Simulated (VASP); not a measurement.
# W16S in VASP: relaxation of the atoms with PBE

Aim: the relaxation of the atoms of W16S with PBE.

All numbers are computed with VASP 6.6.1; they aren't measurements. Logs are shortened: lines on timing, memory, paths and dates and some standing lists are left out, and cuts for length are marked.

**1. The cell of the first run**

The cell holds a slab with vacuum, 17 atoms: a = 6.367 Å, b = 6.367 Å, c = 20.143 Å, α = 90.00°, β = 90.00°, γ = 90.00°.

**2. Relaxation of the atoms, PBE**

Input file INCAR:

```
PREC     = Accurate       # precision mode
ENCUT    = 520            # plane-wave cutoff, eV
EDIFF    = 1E-6           # SCF threshold, eV
ISMEAR   = 0              # smearing method
SIGMA    = 0.1            # smearing width, eV
LREAL    = Auto         
LASPH    = True           # aspherical terms in the spheres
NELM     = 80             # most SCF steps
ALGO     = Normal         # electronic algorithm
ISIF     = 2              # what is computed and relaxed
LWAVE    = False          # write WAVECAR
LCHARG   = False          # write CHGCAR
LDIPOL   = True         
IDIPOL   = 3            
DIPOL    = 0.5 0.5 0.329
GGA      = PE             # functional
IBRION   = 2              # ionic algorithm
NSW      = 36             # ionic steps
EDIFFG   = -0.025         # ionic threshold
KPAR     = 4
```

Input file KPOINTS:

```
regular mesh
0
Gamma
  4 4 1
```

Input file POSCAR:

```
W16S
1.0
    6.3673983408      0.0000000000      0.0000000000
    0.0000000000      6.3673983408      0.0000000000
    0.0000000000      0.0000000000     20.1425775155
W S
16 1
Selective dynamics
Direct
    0.2500000000      0.2500000000      0.1985843171  F F F
    0.2500000000      0.7500000000      0.1985843171  F F F
    0.7500000000      0.2500000000      0.1985843171  F F F
    0.7500000000      0.7500000000      0.1985843171  F F F
    0.0000000000      0.0000000000      0.2776134078  F F F
    0.0000000000      0.5000000000      0.2776134078  F F F
    0.5000000000      0.0000000000      0.2776134078  F F F
    0.5000000000      0.5000000000      0.2776134078  F F F
    0.2500000000      0.2500000000      0.3599451785  F F F
    0.2500000000      0.7500000000      0.3599451785  F F F
    0.7500000000      0.2500000000      0.3599451785  F F F
    0.7500000000      0.7500000000      0.3599451785  F F F
    0.0000000000      0.0000000000      0.4290700884  F F F
    0.0000000000      0.5000000000      0.4290700884  F F F
    0.5000000000      0.0000000000      0.4290700884  F F F
    0.5000000000      0.5000000000      0.4290700884  F F F
    0.0625000000      0.0625000000      0.5344887240  F F T
```

Potentials or basis: VASP PAW PBE potentials, release 64 (W_sv, S).

Run with:

```sh
$ cat potpaw_PBE.64/W_sv/POTCAR potpaw_PBE.64/S/POTCAR > POTCAR
$ mpirun -np 4 vasp_std > vasp.out
```

OUTCAR:

```text
PREC = Accurate
   ENCUT = 520
   EDIFF = 1E-6
   ISMEAR = 0
   LREAL = Auto
   LASPH = True
   NELM = 80
   ISIF = 2
   GGA = PE
   IBRION = 2
   NSW = 36
   EDIFFG = -0.025

 ion  position               nearest neighbor table
   1  0.250  0.250  0.199-   5 2.76   6 2.76   7 2.76   8 2.76   2 3.18   3 3.18   2 3.18   3 3.18
                             9 3.25
   2  0.250  0.750  0.199-   5 2.76   6 2.76   7 2.76   8 2.76   1 3.18   4 3.18   1 3.18   4 3.18
                            10 3.25
   3  0.750  0.250  0.199-   5 2.76   6 2.76   7 2.76   8 2.76   1 3.18   4 3.18   4 3.18   1 3.18
                            11 3.25
   4  0.750  0.750  0.199-   5 2.76   6 2.76   7 2.76   8 2.76   2 3.18   3 3.18   3 3.18   2 3.18
                            12 3.25
   5  0.000  0.000  0.278-   1 2.76   2 2.76   3 2.76   4 2.76   9 2.80  10 2.80  11 2.80  12 2.80
                            13 3.05   7 3.18   6 3.18   6 3.18   7 3.18
   6  0.000  0.500  0.278-   1 2.76   2 2.76   3 2.76   4 2.76   9 2.80  10 2.80  11 2.80  12 2.80
                            14 3.05   8 3.18   5 3.18   5 3.18   8 3.18
   7  0.500  0.000  0.278-   1 2.76   2 2.76   3 2.76   4 2.76   9 2.80  10 2.80  11 2.80  12 2.80
                            15 3.05   8 3.18   5 3.18   8 3.18   5 3.18
   8  0.500  0.500  0.278-   1 2.76   2 2.76   3 2.76   4 2.76   9 2.80  10 2.80  11 2.80  12 2.80
                            16 3.05   7 3.18   6 3.18   7 3.18   6 3.18
   9  0.250  0.250  0.360-  13 2.65  14 2.65  15 2.65  16 2.65   5 2.80   6 2.80   7 2.80   8 2.80
                            10 3.18  11 3.18  10 3.18  11 3.18   1 3.25
  10  0.250  0.750  0.360-  13 2.65  14 2.65  15 2.65  16 2.65   5 2.80   6 2.80   7 2.80   8 2.80
                             9 3.18  12 3.18   9 3.18  12 3.18   2 3.25
  11  0.750  0.250  0.360-  13 2.65  14 2.65  15 2.65  16 2.65   5 2.80   6 2.80   7 2.80   8 2.80
                             9 3.18  12 3.18  12 3.18   9 3.18   3 3.25
  12  0.750  0.750  0.360-  13 2.65  14 2.65  15 2.65  16 2.65   5 2.80   6 2.80   7 2.80   8 2.80
                            10 3.18  11 3.18  11 3.18  10 3.18   4 3.25
  13  0.000  0.000  0.429-  17 2.20  10 2.65  11 2.65  12 2.65   9 2.65   5 3.05  15 3.18  14 3.18
                            14 3.18  15 3.18
  14  0.000  0.500  0.429-   9 2.65  10 2.65  11 2.65  12 2.65   6 3.05  13 3.18  16 3.18  13 3.18
                            16 3.18
  15  0.500  0.000  0.429-   9 2.65  10 2.65  11 2.65  12 2.65   7 3.05  13 3.18  16 3.18  16 3.18
                            13 3.18
  16  0.500  0.500  0.429-   9 2.65  10 2.65  11 2.65  12 2.65   8 3.05  14 3.18  15 3.18  15 3.18
                            14 3.18
  17  0.062  0.062  0.534-  13 2.20

  LATTYP: Found a simple tetragonal cell.
 ALAT       =     6.3673983408
 C/A-ratio  =     3.1633920853

  Lattice vectors:

 A1 = (   6.3673983408,   0.0000000000,   0.0000000000)
 A2 = (   0.0000000000,   6.3673983408,   0.0000000000)
 A3 = (   0.0000000000,   0.0000000000,  20.1425775155)

Analysis of symmetry for initial positions (statically):
=====================================================================
 Subroutine PRICEL returns:
[... 241 lines left out ...]
    total drift:                               -0.000062     -0.000062      0.005582

  FREE ENERGIE OF THE ION-ELECTRON SYSTEM (eV)
  ---------------------------------------------------
  free  energy   TOTEN  =      -192.1298908541 eV

  energy  without entropy=     -191.9965061126  energy(sigma->0) =     -192.06319848

--------------------------------------- Ionic step        2  -------------------------------------------

 number of electron     229.9999968 magnetization

 dipolmoment           0.000000      0.000000      0.147296 electrons x Angstroem

 Free energy of the ion-electron system (eV)
  ---------------------------------------------------
  ext. energy  EPLUGINS =         0.00000000
  ---------------------------------------------------
  free energy    TOTEN  =      -192.13029027 eV

  energy without entropy =     -191.99673328  energy(sigma->0) =     -192.06351177

 E-fermi :   0.7458     XC(G=0):  -5.6641

 val. band max:        0.7383820399   @ k =   0.5000   0.5000   0.0000
 cond. band min:       0.7543219614   @ k =   0.2500   0.0000   0.0000
 fundamental gap:      0.0159399214
 Fermi energy:         0.7457766582

 k-point     1 :       0.0000    0.0000    0.0000
  band No.  band energies     occupation
      1     -73.1397      2.00000
      2     -73.0795      2.00000
      3     -73.0719      2.00000
      4     -73.0718      2.00000
      5     -73.0663      2.00000
      6     -73.0646      2.00000
[... 899 lines left out ...]
    126       2.1690      0.00000
    127       2.2623      0.00000
 [bands above 127 left out]

------------------------ aborting loop because EDIFF is reached ----------------------------------------

 vacuum level on the upper side and lower side of the slab       (xc-potential included)         0.171        -0.502

  FORCE on cell =-STRESS in cart. coord.  units (eV):
  Direction    XX          YY          ZZ          XY          YZ          ZX
  --------------------------------------------------------------------------------------
  -------------------------------------------------------------------------------------
  Total      -22.0251217    -22.0251217     -9.5632438      0.3228781      0.6705950      0.6705944
  in kB      -43.2105522    -43.2105522    -18.7618960      0.6334467      1.3156242      1.3156228
  external PRESSURE =     -35.0610002 kB  Pullay stress =       0.0000000 kB

 VOLUME and BASIS-vectors are now :
 -----------------------------------------------------------------------------
  energy-cutoff  :      520.00
  volume of cell :      816.66
      direct lattice vectors                 reciprocal lattice vectors
     6.367398341  0.000000000  0.000000000     0.157050014  0.000000000  0.000000000
     0.000000000  6.367398341  0.000000000     0.000000000  0.157050014  0.000000000
     0.000000000  0.000000000 20.142577516     0.000000000  0.000000000  0.049646079

 POSITION                                       TOTAL-FORCE (eV/Angst)
 -----------------------------------------------------------------------------------
      1.59185      1.59185      4.00000         0.025662      0.025662      2.091288
      1.59185      4.77555      4.00000         0.023641     -0.021741      2.093497
      4.77555      1.59185      4.00000        -0.021741      0.023641      2.093497
      4.77555      4.77555      4.00000        -0.040723     -0.040723      2.081783
      0.00000      0.00000      5.59185        -0.002577     -0.002577     -2.295593
      0.00000      3.18370      5.59185        -0.004092      0.022469     -2.031852
[... 9 lines left out ...]
      3.18370      3.18370      8.64258        -0.043399     -0.043399     -0.184624
      0.39796      0.39796     10.77197         0.237433      0.237433      0.008309
 -----------------------------------------------------------------------------------
    total drift:                               -0.000176     -0.000176      0.006326

  FREE ENERGIE OF THE ION-ELECTRON SYSTEM (eV)
  ---------------------------------------------------
  free  energy   TOTEN  =      -192.1302902719 eV

  energy  without entropy=     -191.9967332772  energy(sigma->0) =     -192.06351177

 reached required accuracy - stopping structural energy minimisation

 vacuum level on the upper side and lower side of the slab         5.420         4.726
```

CONTCAR:

```text
W16S
   1.00000000000000
     6.3673983408000003    0.0000000000000000    0.0000000000000000
     0.0000000000000000    6.3673983408000003    0.0000000000000000
     0.0000000000000000    0.0000000000000000   20.1425775155000011
  W               S
    16     1
Selective dynamics
Direct
     0.2500000000000000    0.2500000000000000    0.1985843170999999   F   F   F
     0.2500000000000000    0.7500000000000000    0.1985843170999999   F   F   F
     0.7500000000000000    0.2500000000000000    0.1985843170999999   F   F   F
     0.7500000000000000    0.7500000000000000    0.1985843170999999   F   F   F
     0.0000000000000000    0.0000000000000000    0.2776134077999970   F   F   F
     0.0000000000000000    0.5000000000000000    0.2776134077999970   F   F   F
[... 8 lines left out ...]
     0.5000000000000000    0.0000000000000000    0.4290700884000032   F   F   F
     0.5000000000000000    0.5000000000000000    0.4290700884000032   F   F   F
     0.0625000000000000    0.0625000000000000    0.5347858537000907   F   F   T

  0.00000000E+00  0.00000000E+00  0.00000000E+00
  0.00000000E+00  0.00000000E+00  0.00000000E+00
  0.00000000E+00  0.00000000E+00  0.00000000E+00
  0.00000000E+00  0.00000000E+00  0.00000000E+00
  0.00000000E+00  0.00000000E+00  0.00000000E+00
  0.00000000E+00  0.00000000E+00  0.00000000E+00
[... 9 lines left out ...]
  0.00000000E+00  0.00000000E+00  0.00000000E+00
  0.00000000E+00  0.00000000E+00  0.00000000E+00
```

It took 14 min on 4 MPI ranks of Intel Xeon 6975P-C (Granite Rapids), shared host; peak memory 1.1 GiB.

Results:

```yaml
Free_energy: -192.1303 eV
Energy_gained_by_relaxing: 0.0 meV/atom
Ionic_steps: 2
Band_gap_on_the_k_mesh: zero (bands 115 and 116 overlap by 0.20 eV)
```

The path:
```tsv
step	energy change (eV)	largest force on free atoms (eV/Å)	pressure (GPa)
1	0.0000	0.1241	-3.48
2	-0.0004	0.0083	-3.51
```

Final structure:
```cif
data_structure
_symmetry_space_group_name_H-M 'P 1'
_symmetry_Int_Tables_number 1
_cell_length_a 6.3674
_cell_length_b 6.3674
_cell_length_c 20.1426
_cell_angle_alpha 90.000
_cell_angle_beta 90.000
_cell_angle_gamma 90.000
_cell_volume 816.66
loop_
_atom_site_label
_atom_site_type_symbol
_atom_site_fract_x
_atom_site_fract_y
_atom_site_fract_z
_atom_site_occupancy
W1 W 0.25000 0.25000 0.19858 1
W2 W 0.25000 0.75000 0.19858 1
W3 W 0.75000 0.25000 0.19858 1
W4 W 0.75000 0.75000 0.19858 1
W5 W 0.00000 0.00000 0.27761 1
W6 W 0.00000 0.50000 0.27761 1
W7 W 0.50000 0.00000 0.27761 1
W8 W 0.50000 0.50000 0.27761 1
W9 W 0.25000 0.25000 0.35995 1
W10 W 0.25000 0.75000 0.35995 1
W11 W 0.75000 0.25000 0.35995 1
W12 W 0.75000 0.75000 0.35995 1
W13 W 0.00000 0.00000 0.42907 1
W14 W 0.00000 0.50000 0.42907 1
W15 W 0.50000 0.00000 0.42907 1
W16 W 0.50000 0.50000 0.42907 1
S1 S 0.06250 0.06250 0.53479 1
```

Caveat: spin-orbit coupling is left out, which moves the levels of the heavy elements.
